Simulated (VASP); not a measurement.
# TeO4 (I4/mmm) in VASP: single point with PBE

Aim: the single point of TeO4 with PBE.

All numbers are computed with VASP 6.6.1; they aren't measurements. Logs are shortened: lines on timing, memory, paths and dates and some standing lists are left out, and cuts for length are marked.

### Step 1. The cell of the first run

It takes space group I4/mmm (No. 139, tetragonal). Conventional cell: a = 4.275 Å, b = 4.275 Å, c = 6.155 Å, α = 90.00°, β = 90.00°, γ = 90.00°. Within 3.3 Å of Te (site symmetry 4/mmm) lie 18 O at 2.46 to 3.08 Å. O (site symmetry 4mm) has 1 O at 1.23 Å within 1.6 Å. Within 3.1 Å of O (site symmetry -4m2) lie 14 O at 2.33 to 3.08 Å and 4 Te at 2.63 Å.

The cell was generated, and may not be a known phase.

### Step 2. Single point, PBE

Input file INCAR:

```
PREC = Accurate
ENCUT = 600
EDIFF = 1E-6
ISMEAR = 0
SIGMA = 0.2
LREAL = False
LASPH = True
NELM = 120
ALGO = Normal
ISIF = 2
LWAVE = False
LCHARG = False
GGA = PE
NBANDS = 23
GGA_COMPAT = False
```

Input file KPOINTS:

```
Automatic mesh
0
Gamma
  6 6 6
```

Input file POSCAR:

```
TeO4
1.0
   -2.1373396592      2.1373396592      3.0774427364
    2.1373396592     -2.1373396592      3.0774427364
    2.1373396592      2.1373396592     -3.0774427364
Te O
1 4
Direct
    0.0000000000      0.0000000000      0.0000000000
    0.4004263740      0.4004263740      0.0000000000
    0.5995736260      0.5995736260      0.0000000000
    0.7500000000      0.2500000000      0.5000000000
    0.2500000000      0.7500000000      0.5000000000
```

Potentials or basis: VASP PAW PBE potentials, release 64 (Te, O).

Started as:

```
cat potpaw_PBE.64/Te/POTCAR potpaw_PBE.64/O/POTCAR > POTCAR
mpirun -np 1 vasp_std > vasp.out
```

OUTCAR:

```text
PREC = Accurate
   ENCUT = 600
   EDIFF = 1E-6
   ISMEAR = 0
   LREAL = False
   LASPH = True
   NELM = 120
   ISIF = 2
   GGA = PE

 ion  position               nearest neighbor table
   1  0.000  0.000  0.000-   2 2.46   3 2.46   4 2.63   5 2.63   4 2.63   5 2.63   4 2.63   5 2.63
                             4 2.63   5 2.63
   2  0.400  0.400  0.000-   3 1.23   1 2.46
   3  0.600  0.600  0.000-   2 1.23   1 2.46
   4  0.750  0.250  0.500-   1 2.63   1 2.63   1 2.63   1 2.63
   5  0.250  0.750  0.500-   1 2.63   1 2.63   1 2.63   1 2.63

  LATTYP: Found a body centered tetragonal cell.
 ALAT       =     4.2746793184
 C/A-ratio  =     1.4398472995

  Lattice vectors:

 A1 = (  -2.1373396592,   2.1373396592,   3.0774427364)
 A2 = (   2.1373396592,  -2.1373396592,   3.0774427364)
 A3 = (   2.1373396592,   2.1373396592,  -3.0774427364)

Analysis of symmetry for initial positions (statically):
=====================================================================
 Subroutine PRICEL returns:
 Original cell was already a primitive cell.

 Routine SETGRP: Setting up the symmetry group for a
 body centered tetragonal supercell.

 Subroutine GETGRP returns: Found 16 space group operations
 (whereof 16 operations were pure point group operations)
 out of a pool of 16 trial point group operations.

The static configuration has the point symmetry D_4h.

Analysis of symmetry for dynamics (positions and initial velocities):
=====================================================================
 Subroutine PRICEL returns:
 Original cell was already a primitive cell.

 Routine SETGRP: Setting up the symmetry group for a
 body centered tetragonal supercell.

 Subroutine GETGRP returns: Found 16 space group operations
 (whereof 16 operations were pure point group operations)
 out of a pool of 16 trial point group operations.

The dynamic configuration has the point symmetry D_4h.

 Subroutine INISYM returns: Found 16 space group operations
 (whereof 16 operations are pure point group operations),
 and found     1 'primitive' translations

----------------------------------------------------------------------------------------

                                     Primitive cell

  volume of cell :      56.2338

  direct lattice vectors                    reciprocal lattice vectors
    -2.137339659  2.137339659  3.077442736     0.000000000  0.233935677  0.162472560
     2.137339659 -2.137339659  3.077442736     0.233935677  0.000000000  0.162472560
     2.137339659  2.137339659 -3.077442736     0.233935677  0.233935677  0.000000000

  length of vectors
     4.313594259  4.313594259  4.313594259     0.284821407  0.284821407  0.330835007

  position of ions in fractional coordinates (direct lattice)
     0.000000000  0.000000000  0.000000000
     0.400426374  0.400426374  0.000000000
     0.599573626  0.599573626  0.000000000
     0.750000000  0.250000000  0.500000000
     0.250000000  0.750000000  0.500000000

  ion indices of the primitive-cell ions
   primitive index   ion index
                 1           1
                 2           2
                 3           3
                 4           4
                 5           5

----------------------------------------------------------------------------------------

 KPOINTS: Automatic mesh

Automatic generation of k-mesh.
 Grid dimensions read from file:
 generate k-points for:    6    6    6

 Generating k-lattice:

  Cartesian coordinates                     Fractional coordinates (reciprocal lattice)
     0.000000000  0.038989279  0.027078760     0.166666667  0.000000000  0.000000000
     0.038989279  0.000000000  0.027078760     0.000000000  0.166666667  0.000000000
     0.038989279  0.038989279  0.000000000     0.000000000  0.000000000  0.166666667

  Length of vectors
     0.047470234  0.047470234  0.055139168

  Shift w.r.t. Gamma in fractional coordinates (k-lattice)
     0.000000000  0.000000000  0.000000000

 Subroutine IBZKPT returns following result:
 ===========================================

 Found     30 irreducible k-points:

 Following reciprocal coordinates:
            Coordinates               Weight
  0.000000  0.000000  0.000000      1.000000
  0.166667 -0.000000  0.000000      8.000000
  0.333333 -0.000000  0.000000      8.000000
  0.500000 -0.000000  0.000000      4.000000
  0.166667  0.166667  0.000000      8.000000
  0.333333  0.166667  0.000000     16.000000
[... 16 lines left out ...]
 -0.333333 -0.333333  0.166667      8.000000
 -0.166667 -0.333333  0.166667      8.000000
 [... further k-points ...]
   k-points           NKPTS =     30   k-points in BZ     NKDIM =     30   number of bands    NBANDS=     23
   number of dos      NEDOS =    301   number of ions     NIONS =      5
   total plane-waves  NPLWV =  46656
   dimension x,y,z NGX =    36 NGY =   36 NGZ =   36
   dimension x,y,z NGXF=    72 NGYF=   72 NGZF=   72
   ions per type =               1   4
   NGX,Y,Z   is equivalent  to a cutoff of  13.87, 13.87, 13.87 a.u.
   NGXF,Y,Z  is equivalent  to a cutoff of  27.75, 27.75, 27.75 a.u.
 SYSTEM =  unknown system
   PREC   = accura    normal or accurate (medium, high low for compatibility)
   ISTART =      0    job   : 0-new  1-cont  2-samecut
   ICHARG =      2    charge: 1-file 2-atom 10-const
   ISPIN  =      1    spin polarized calculation?
   LNONCOLLINEAR =      F non collinear calculations
   LSORBIT =      F    spin-orbit coupling
   LASPH  =      T    aspherical Exc in radial PAW
   ENCUT  =  600.0 eV  44.10 Ry    6.64 a.u.   8.62  8.62  8.62*2*pi/ulx,y,z
   NELM   =    120;   NELMIN=  2; NELMDL= -5     # of ELM steps
   EDIFF  = 0.1E-05   stopping-criterion for ELM
   LREAL  =      F    real-space projection
   EDIFFG = 0.1E-04   stopping-criterion for IOM
   NSW    =      0    number of steps for IOM
   IBRION =     -1    ionic relax: 0-MD 1-quasi-New 2-CG
   NFREE  =      0    steps in history (QN), initial steepest desc. (CG)
   ISIF   =      2    stress and relaxation
   ISYM   =      2    0-nonsym 1-usesym 2-fastsym
   POTIM  = 0.5000    time-step for ionic-motion
   TEBEG  =    0.0;   TEEND  =   0.0 temperature during run
   PSTRESS=    0.0 pullay stress
   NELECT =      30.0000    total number of electrons
   NUPDOWN=      -1.0000    fix difference up-down
   EMIN   =  10.00;   EMAX   =-10.00  energy-range for DOS
   EFERMI =   0.00;   METHOD = LEGACY
   ISMEAR =     0;   SIGMA  =   0.20  broadening in eV -4-tet -1-fermi 0-gaus
   EFERMI_NEDOS =   21; number of points for ismear=-14 and -15
   IALGO  =     38    algorithm
   IMIX   =      4    mixing-type and parameters
     AMIX     =   0.40;   BMIX     =  1.00
     AMIX_MAG =   1.60;   BMIX_MAG =  1.00
  volume/ion in A,a.u.               =      11.25        75.90
  Fermi-wavevector in a.u.,A,eV,Ry     =   1.327750  2.509083 23.985975  1.762919
  Thomas-Fermi vector in A             =   2.457039
   LORBIT       =      0    0 simple, 1 ext, 2 COOP (PROOUT), +10 PAW based schemes
   GGA     = PE    functional components
   LHFCALC =     F    Hartree Fock is set to
   AEXX    =    0.0000 exact exchange contribution
   IVDW    =     0    specifies the selected vdW correction
   LEPSILON=     F    determine dielectric tensor
   LRPA    =     F    only Hartree local field effects (RPA)
 non-spin polarized calculation
 Gauss-broadening in eV      SIGMA  =   0.20
  energy-cutoff  :      600.00
  volume of cell :       56.23
 maximum number of plane-waves:      1907
 NGX is ok and might be reduce to    36
   NGX = 17   NGY = 17   NGZ = 17

 number of electron      29.9999996 magnetization

 Free energy of the ion-electron system (eV)
  ---------------------------------------------------
  ext. energy  EPLUGINS =         0.00000000
  ---------------------------------------------------
  free energy    TOTEN  =       -20.12624578 eV

  energy without entropy =      -20.04357802  energy(sigma->0) =      -20.08491190

 E-fermi :   6.2611     XC(G=0): -11.2436

 val. band max:        6.2322069234   @ k =  -0.3333  -0.3333   0.3333
 cond. band min:       6.2655667385   @ k =   0.3333   0.3333   0.0000
 fundamental gap:      0.0333598151
 Fermi energy:         6.2610618537

 k-point     1 :       0.0000    0.0000    0.0000
  band No.  band energies     occupation
      1     -20.7710      2.00000
      2     -11.9430      2.00000
      3     -10.5166      2.00000
      4      -8.8437      2.00000
      5      -4.4554      2.00000
      6      -1.4447      2.00000
[... 15 lines left out ...]
     22      16.7690      0.00000
     23      18.6322      0.00000

 k-point     2 :       0.1667   -0.0000    0.0000
  band No.  band energies     occupation
      1     -20.7560      2.00000
      2     -11.8965      2.00000
      3     -10.5910      2.00000
      4      -8.8045      2.00000
      5      -4.6202      2.00000
      6      -1.8316      2.00000
[... 15 lines left out ...]
     22      16.9796      0.00000
     23      18.5018      0.00000

 k-point     3 :       0.3333   -0.0000    0.0000
  band No.  band energies     occupation
      1     -20.7258      2.00000
      2     -11.7280      2.00000
      3     -10.8402      2.00000
      4      -8.7167      2.00000
      5      -4.8680      2.00000
      6      -2.6002      2.00000
[... 15 lines left out ...]
     22      17.7910      0.00000
     23      18.5604      0.00000
[... 495 lines left out ...]
 k-point    23 :      -0.3333   -0.3333    0.1667
  band No.  band energies     occupation
      1     -20.7029      2.00000
      2     -11.8355      2.00000
      3     -10.8401      2.00000
      4      -8.3333      2.00000
      5      -5.4287      2.00000
      6      -2.5048      2.00000
[... 15 lines left out ...]
     22      16.8353      0.00000
     23      18.3812      0.00000

 k-point    24 :      -0.1667   -0.3333    0.1667
  band No.  band energies     occupation
      1     -20.7230      2.00000
      2     -11.9452      2.00000
      3     -10.7108      2.00000
      4      -8.4260      2.00000
      5      -4.7904      2.00000
      6      -2.6618      2.00000
[... 15 lines left out ...]
     22      17.1757      0.00000
     23      18.0792      0.00000

 [... further k-points ...]

------------------------ aborting loop because EDIFF is reached ----------------------------------------

  FORCE on cell =-STRESS in cart. coord.  units (eV):
  Direction    XX          YY          ZZ          XY          YZ          ZX
  --------------------------------------------------------------------------------------
  -------------------------------------------------------------------------------------
  Total       -0.1226402     -0.1226402      0.7349103      0.0000000      0.0000000      0.0000000
  in kB       -3.4941884     -3.4941884     20.9386093      0.0000000      0.0000000      0.0000000
  external PRESSURE =       4.6500775 kB  Pullay stress =       0.0000000 kB

 VOLUME and BASIS-vectors are now :
 -----------------------------------------------------------------------------
  energy-cutoff  :      600.00
  volume of cell :       56.23
      direct lattice vectors                 reciprocal lattice vectors
    -2.137339659  2.137339659  3.077442736     0.000000000  0.233935677  0.162472560
     2.137339659 -2.137339659  3.077442736     0.233935677  0.000000000  0.162472560
     2.137339659  2.137339659 -3.077442736     0.233935677  0.233935677  0.000000000

 POSITION                                       TOTAL-FORCE (eV/Angst)
 -----------------------------------------------------------------------------------
      0.00000      0.00000      0.00000        -0.000000     -0.000000      0.000000
      0.00000      0.00000      2.46458         0.000000      0.000000     -1.087156
      0.00000      0.00000      3.69031        -0.000000     -0.000000      1.087156
      0.00000      2.13734      1.53872        -0.000000     -0.000000     -0.000000
      2.13734      0.00000      1.53872        -0.000000     -0.000000      0.000000
 -----------------------------------------------------------------------------------
    total drift:                               -0.000000     -0.000000      0.000000

  FREE ENERGIE OF THE ION-ELECTRON SYSTEM (eV)
  ---------------------------------------------------
  free  energy   TOTEN  =       -20.1262457767 eV

  energy  without entropy=      -20.0435780158  energy(sigma->0) =      -20.08491190
```

It took 54 s on 1 thread of Intel Xeon 8259CL, shared host; peak memory 0.22 GiB.

What came out:

| Item | Value |
| --- | --- |
| Free energy | -20.1262 eV |
| Pressure | 0.5 GPa |
| Largest force | 1.087 eV/Å |
| Band gap on the k mesh | zero (bands 15 and 16 overlap by 1.91 eV) |

Forces on the atoms (eV/Å):
```
Te   0.000  0.000  0.000
O    0.000  0.000 -1.087
O    0.000  0.000  1.087
O    0.000  0.000  0.000
O    0.000  0.000  0.000
```

Stress tensor (GPa, compression positive):
```
-0.35  0.00  0.00
 0.00 -0.35  0.00
 0.00  0.00  2.09
```

Caveat: the standard files for N, O and F lose accuracy on very short bonds; spin-orbit coupling is left out, which moves the levels of the heavy elements; forces of over 1 eV/Å act on the atoms, so gaps and moduli don't describe the material at rest.

The gap in the log of VASP goes by the Fermi energy; the results here count the filled bands.